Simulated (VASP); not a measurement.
# CO2 (Pa-3) in VASP: single point with PBE

Aim: the single point of CO2 with PBE.

All numbers are computed with VASP 6.6.1; they aren't measurements. Logs are shortened: lines on timing, memory, paths and dates and some standing lists are left out, and cuts for length are marked.

## (1) The cell of the first run

It takes space group Pa-3 (No. 205, cubic). Conventional cell: a = 5.497 Å, b = 5.497 Å, c = 5.497 Å, α = 90.00°, β = 90.00°, γ = 90.00°. C (site symmetry -3) has 2 O at 1.17 Å within 1.6 Å. O (site symmetry 3) has 1 C at 1.17 Å within 1.6 Å.

## (2) Single point, PBE

File INCAR:

```
ALGO = Normal
EDIFF = 1E-6
ENCUT = 1340
GGA = PE
GGA_COMPAT = False
ISIF = 2
ISMEAR = 0
LASPH = True
LCHARG = True
LELF = True
LREAL = False
LVHAR = True
LWAVE = False
NBANDS = 44
NELM = 120
PREC = Accurate
SIGMA = 0.1
```

File KPOINTS:

```
k-points
0
Gamma
  4 4 4
```

File POSCAR:

```
CO2
1.0
    5.4970731700      0.0000000000      0.0000000000
    0.0000000000      5.4970731700      0.0000000000
    0.0000000000      0.0000000000      5.4970731700
C O
4 8
Direct
    0.0000000000      0.0000000000      0.0000000000
    0.5000000000      0.0000000000      0.5000000000
    0.5000000000      0.5000000000      0.0000000000
    0.0000000000      0.5000000000      0.5000000000
    0.1225369800      0.1225369800      0.1225369800
    0.3774630100      0.8774630400      0.6225369600
    0.6225369600      0.3774630100      0.8774630400
    0.8774630400      0.6225369600      0.3774630100
    0.8774630400      0.8774630400      0.8774630400
    0.6225369600      0.1225369800      0.3774630100
    0.3774630100      0.6225369600      0.1225369800
    0.1225369800      0.3774630100      0.6225369600
```

Potentials or basis: VASP PAW PBE potentials, release 64 (C_h, O_h).

On the command line:

```bash
$ cat potpaw_PBE.64/C_h/POTCAR potpaw_PBE.64/O_h/POTCAR > POTCAR
$ mpirun -np 1 vasp_std > vasp.out
```

OUTCAR:

```text
EDIFF = 1E-6
   ENCUT = 1340
   GGA = PE
   ISIF = 2
   ISMEAR = 0
   LASPH = True
   LREAL = False
   NELM = 120
   PREC = Accurate

 ion  position               nearest neighbor table
   1  0.000  0.000  0.000-   9 1.17   5 1.17
   2  0.500  0.000  0.500-   6 1.17  10 1.17
   3  0.500  0.500  0.000-   7 1.17  11 1.17
   4  0.000  0.500  0.500-   8 1.17  12 1.17
   5  0.123  0.123  0.123-   1 1.17
   6  0.377  0.877  0.623-   2 1.17
   7  0.623  0.377  0.877-   3 1.17
   8  0.877  0.623  0.377-   4 1.17
   9  0.877  0.877  0.877-   1 1.17
  10  0.623  0.123  0.377-   2 1.17
  11  0.377  0.623  0.123-   3 1.17
  12  0.123  0.377  0.623-   4 1.17

  LATTYP: Found a simple cubic cell.
 ALAT       =     5.4970731700

  Lattice vectors:

 A1 = (   5.4970731700,   0.0000000000,   0.0000000000)
 A2 = (   0.0000000000,   5.4970731700,   0.0000000000)
 A3 = (   0.0000000000,   0.0000000000,   5.4970731700)

Analysis of symmetry for initial positions (statically):
=====================================================================
 Subroutine PRICEL returns:
 Original cell was already a primitive cell.

 Routine SETGRP: Setting up the symmetry group for a
 simple cubic supercell.

 Subroutine GETGRP returns: Found 24 space group operations
 (whereof  6 operations were pure point group operations)
 out of a pool of 48 trial point group operations.

The static configuration has the point symmetry S_6 .
 The point group associated with its full space group is T_h .

Analysis of symmetry for dynamics (positions and initial velocities):
=====================================================================
 Subroutine PRICEL returns:
 Original cell was already a primitive cell.

 Routine SETGRP: Setting up the symmetry group for a
 simple cubic supercell.

 Subroutine GETGRP returns: Found 24 space group operations
 (whereof  6 operations were pure point group operations)
 out of a pool of 48 trial point group operations.

The dynamic configuration has the point symmetry S_6 .
 The point group associated with its full space group is T_h .

 Subroutine INISYM returns: Found 24 space group operations
 (whereof  6 operations are pure point group operations),
 and found     1 'primitive' translations

----------------------------------------------------------------------------------------

                                     Primitive cell

  volume of cell :     166.1095

  direct lattice vectors                    reciprocal lattice vectors
     5.497073170  0.000000000  0.000000000     0.181914988  0.000000000  0.000000000
     0.000000000  5.497073170  0.000000000     0.000000000  0.181914988  0.000000000
     0.000000000  0.000000000  5.497073170     0.000000000  0.000000000  0.181914988

  length of vectors
     5.497073170  5.497073170  5.497073170     0.181914988  0.181914988  0.181914988

  position of ions in fractional coordinates (direct lattice)
     0.000000000  0.000000000  0.000000000
     0.500000000  0.000000000  0.500000000
     0.500000000  0.500000000  0.000000000
     0.000000000  0.500000000  0.500000000
     0.122536980  0.122536980  0.122536980
     0.377463010  0.877463040  0.622536960
     0.622536960  0.377463010  0.877463040
     0.877463040  0.622536960  0.377463010
     0.877463040  0.877463040  0.877463040
     0.622536960  0.122536980  0.377463010
     0.377463010  0.622536960  0.122536980
     0.122536980  0.377463010  0.622536960

  ion indices of the primitive-cell ions
   primitive index   ion index
                 1           1
                 2           2
                 3           3
                 4           4
                 5           5
                 6           6
                 7           7
                 8           8
                 9           9
                10          10
                11          11
                12          12

----------------------------------------------------------------------------------------

 KPOINTS: k-points

Automatic generation of k-mesh.
 Grid dimensions read from file:
 generate k-points for:    4    4    4

 Generating k-lattice:

  Cartesian coordinates                     Fractional coordinates (reciprocal lattice)
     0.045478747  0.000000000  0.000000000     0.250000000  0.000000000  0.000000000
     0.000000000  0.045478747  0.000000000     0.000000000  0.250000000  0.000000000
     0.000000000  0.000000000  0.045478747     0.000000000  0.000000000  0.250000000

  Length of vectors
     0.045478747  0.045478747  0.045478747

  Shift w.r.t. Gamma in fractional coordinates (k-lattice)
     0.000000000  0.000000000  0.000000000

 Subroutine IBZKPT returns following result:
 ===========================================

 Found     11 irreducible k-points:

 Following reciprocal coordinates:
            Coordinates               Weight
  0.000000  0.000000  0.000000      1.000000
  0.250000  0.000000  0.000000      6.000000
  0.500000  0.000000  0.000000      3.000000
  0.250000  0.250000  0.000000     12.000000
  0.500000  0.250000  0.000000      6.000000
 -0.250000  0.500000  0.000000      6.000000
  0.500000  0.500000  0.000000      3.000000
  0.250000  0.250000  0.250000      8.000000
  0.500000  0.250000  0.250000     12.000000
  0.500000  0.500000  0.250000      6.000000
  0.500000  0.500000  0.500000      1.000000
   k-points           NKPTS =     11   k-points in BZ     NKDIM =     11   number of bands    NBANDS=     44
   number of dos      NEDOS =    301   number of ions     NIONS =     12
   total plane-waves  NPLWV = 343000
   dimension x,y,z NGX =    70 NGY =   70 NGZ =   70
   dimension x,y,z NGXF=   140 NGYF=  140 NGZF=  140
   ions per type =               4   8
   NGX,Y,Z   is equivalent  to a cutoff of  21.17, 21.17, 21.17 a.u.
   NGXF,Y,Z  is equivalent  to a cutoff of  42.34, 42.34, 42.34 a.u.
 SYSTEM =  unknown system
   PREC   = accura    normal or accurate (medium, high low for compatibility)
   ISTART =      0    job   : 0-new  1-cont  2-samecut
   ICHARG =      2    charge: 1-file 2-atom 10-const
   ISPIN  =      1    spin polarized calculation?
   LNONCOLLINEAR =      F non collinear calculations
   LSORBIT =      F    spin-orbit coupling
   LASPH  =      T    aspherical Exc in radial PAW
   ENCUT  = 1340.0 eV  98.49 Ry    9.92 a.u.  16.41 16.41 16.41*2*pi/ulx,y,z
   NELM   =    120;   NELMIN=  2; NELMDL= -5     # of ELM steps
   EDIFF  = 0.1E-05   stopping-criterion for ELM
   LREAL  =      F    real-space projection
[... 7 lines left out ...]
   TEBEG  =    0.0;   TEEND  =   0.0 temperature during run
   PSTRESS=    0.0 pullay stress
   NELECT =      64.0000    total number of electrons
   NUPDOWN=      -1.0000    fix difference up-down
   EMIN   =  10.00;   EMAX   =-10.00  energy-range for DOS
   EFERMI =   0.00;   METHOD = LEGACY
   ISMEAR =     0;   SIGMA  =   0.10  broadening in eV -4-tet -1-fermi 0-gaus
   EFERMI_NEDOS =   21; number of points for ismear=-14 and -15
   IALGO  =     38    algorithm
   IMIX   =      4    mixing-type and parameters
     AMIX     =   0.40;   BMIX     =  1.00
     AMIX_MAG =   1.60;   BMIX_MAG =  1.00
  volume/ion in A,a.u.               =      13.84        93.41
  Fermi-wavevector in a.u.,A,eV,Ry     =   1.191251  2.251138 19.307744  1.419079
  Thomas-Fermi vector in A             =   2.327317
   LORBIT       =      0    0 simple, 1 ext, 2 COOP (PROOUT), +10 PAW based schemes
   GGA     = PE    functional components
   LHFCALC =     F    Hartree Fock is set to
   AEXX    =    0.0000 exact exchange contribution
   IVDW    =     0    specifies the selected vdW correction
   LEPSILON=     F    determine dielectric tensor
   LRPA    =     F    only Hartree local field effects (RPA)
 non-spin polarized calculation
 Gauss-broadening in eV      SIGMA  =   0.10
  energy-cutoff  :     1340.00
  volume of cell :      166.11
 maximum number of plane-waves:     18613
 NGX is ok and might be reduce to    70

 number of electron      63.9999995 magnetization

 Free energy of the ion-electron system (eV)
  ---------------------------------------------------
  ext. energy  EPLUGINS =         0.00000000
  ---------------------------------------------------
  free energy    TOTEN  =       -93.07538806 eV

  energy without entropy =      -93.07538806  energy(sigma->0) =      -93.07538806

 E-fermi :  -2.1858     XC(G=0):  -8.1749

 val. band max:       -2.7186989188   @ k =   0.0000   0.0000   0.0000
 cond. band min:       4.1568624264   @ k =   0.0000   0.0000   0.0000
 fundamental gap:      6.8755613453
 Fermi energy:        -2.1857894971

 k-point     1 :       0.0000    0.0000    0.0000
  band No.  band energies     occupation
      1     -23.3306      2.00000
      2     -23.0659      2.00000
      3     -23.0659      2.00000
      4     -23.0659      2.00000
      5     -22.1576      2.00000
      6     -22.1576      2.00000
[... 36 lines left out ...]
     43       8.3583      0.00000
     44       8.3583      0.00000

 k-point     2 :       0.2500    0.0000    0.0000
  band No.  band energies     occupation
      1     -23.2947      2.00000
      2     -23.1080      2.00000
      3     -23.0656      2.00000
      4     -23.0656      2.00000
      5     -22.1552      2.00000
      6     -22.1547      2.00000
[... 36 lines left out ...]
     43       8.6386      0.00000
     44       8.6458      0.00000

 k-point     3 :       0.5000    0.0000    0.0000
  band No.  band energies     occupation
      1     -23.2043      2.00000
      2     -23.2043      2.00000
      3     -23.0654      2.00000
      4     -23.0654      2.00000
      5     -22.1524      2.00000
      6     -22.1523      2.00000
[... 365 lines left out ...]
     43       7.1534      0.00000
     44       7.1534      0.00000

 k-point    11 :       0.5000    0.5000    0.5000
  band No.  band energies     occupation
      1     -23.1314      2.00000
      2     -23.1314      2.00000
      3     -23.1314      2.00000
      4     -23.1314      2.00000
      5     -22.1422      2.00000
      6     -22.1422      2.00000
[... 36 lines left out ...]
     43       7.1326      0.00000
     44       7.1326      0.00000

------------------------ aborting loop because EDIFF is reached ----------------------------------------

  FORCE on cell =-STRESS in cart. coord.  units (eV):
  Direction    XX          YY          ZZ          XY          YZ          ZX
  --------------------------------------------------------------------------------------
  -------------------------------------------------------------------------------------
  Total        2.3388873      2.3388873      2.3388873      0.0000000      0.0000000      0.0000000
  in kB       22.5592842     22.5592842     22.5592842      0.0000000      0.0000000      0.0000000
  external PRESSURE =      22.5592842 kB  Pullay stress =       0.0000000 kB

 VOLUME and BASIS-vectors are now :
 -----------------------------------------------------------------------------
  energy-cutoff  :     1340.00
  volume of cell :      166.11
      direct lattice vectors                 reciprocal lattice vectors
     5.497073170  0.000000000  0.000000000     0.181914988  0.000000000  0.000000000
     0.000000000  5.497073170  0.000000000     0.000000000  0.181914988  0.000000000
     0.000000000  0.000000000  5.497073170     0.000000000  0.000000000  0.181914988

 POSITION                                       TOTAL-FORCE (eV/Angst)
 -----------------------------------------------------------------------------------
      0.00000      0.00000      0.00000         0.000000     -0.000000      0.000000
      2.74854      0.00000      2.74854         0.000000     -0.000000      0.000000
      2.74854      2.74854      0.00000         0.000000     -0.000000      0.000000
      0.00000      2.74854      2.74854         0.000000     -0.000000      0.000000
      0.67359      0.67359      0.67359         0.065414      0.065414      0.065414
      2.07494      4.82348      3.42213        -0.065414     -0.065414      0.065414
      3.42213      2.07494      4.82348         0.065414     -0.065414     -0.065414
      4.82348      3.42213      2.07494        -0.065414      0.065414     -0.065414
      4.82348      4.82348      4.82348        -0.065414     -0.065414     -0.065414
      3.42213      0.67359      2.07494         0.065414      0.065414     -0.065414
      2.07494      3.42213      0.67359        -0.065414      0.065414      0.065414
      0.67359      2.07494      3.42213         0.065414     -0.065414      0.065414
 -----------------------------------------------------------------------------------
    total drift:                                0.000327      0.000327      0.000327

  FREE ENERGIE OF THE ION-ELECTRON SYSTEM (eV)
  ---------------------------------------------------
  free  energy   TOTEN  =       -93.0753880598 eV

  energy  without entropy=      -93.0753880598  energy(sigma->0) =      -93.07538806
```

Run time: 8.7 min. Hardware: 1 thread of Intel Xeon Platinum 8375C at 2.90GHz (Ice Lake), shared host; peak memory 0.79 GiB.

Results:

- Free energy: -93.0754 eV
- Pressure: 2.3 GPa
- Largest force: 0.113 eV/Å
- Band gap on the k mesh: 6.88 eV

Forces on the atoms (eV/Å):
```
C    0.000  0.000  0.000
C    0.000  0.000  0.000
C    0.000  0.000  0.000
C    0.000  0.000  0.000
O    0.065  0.065  0.065
O   -0.065 -0.065  0.065
O    0.065 -0.065 -0.065
O   -0.065  0.065 -0.065
O   -0.065 -0.065 -0.065
O    0.065  0.065 -0.065
O   -0.065  0.065  0.065
O    0.065 -0.065  0.065
```

Caveat: this functional lacks dispersion, which holds the molecules together, so the pressure and a relaxed volume are unreliable.
